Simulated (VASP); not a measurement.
Ti6O13 (a cell with a defect), 19 atoms in the cell. The cell holds a defect, 19 atoms: a = 5.565 Å, b = 5.565 Å, c = 7.241 Å, α = 85.36°, β = 97.91°, γ = 64.46°. 

* Program: VASP 6.6.1
* Task: single point
* Functional: PBE
* Potentials or basis: VASP PAW PBE potentials, release 64 (Ti_sv, O)
* Cutoff: 520 eV
* k mesh: 3 × 3 × 2
* Occupations: gaussian, width 0.05 eV
* Spin: collinear spin, zero start
* Starting moments: [0.0, 0.0, 0.0, 0.0, 0.0, 0.0, 0.0, 0.0, 0.0, 0.0, 0.0, 0.0, 0.0, 0.0, 0.0, 0.0, 0.0, 0.0, 0.0] μB
* Dipole correction: no
* Further INCAR settings: LREAL = Auto; ALGO = Normal; EDIFF = 1e-06; NBANDS = 94

Potentials or basis: VASP PAW PBE potentials, release 64 (Ti_sv, O).

Launch:

```sh
$ cat potpaw_PBE.64/Ti_sv/POTCAR potpaw_PBE.64/O/POTCAR > POTCAR
$ mpirun -np 1 vasp_std > vasp.out
```

Hardware: 1 thread of Intel(R) Xeon(R) Platinum 8488C (Sapphire Rapids), on a shared host.

Q: How long does it take, and how much memory?

A: Run time: 8.8 min on 1 thread of Intel(R) Xeon(R) Platinum 8488C (Sapphire Rapids), on a shared host, peak memory 0.49 GiB. Counts: scf iterations 19, k points 10.
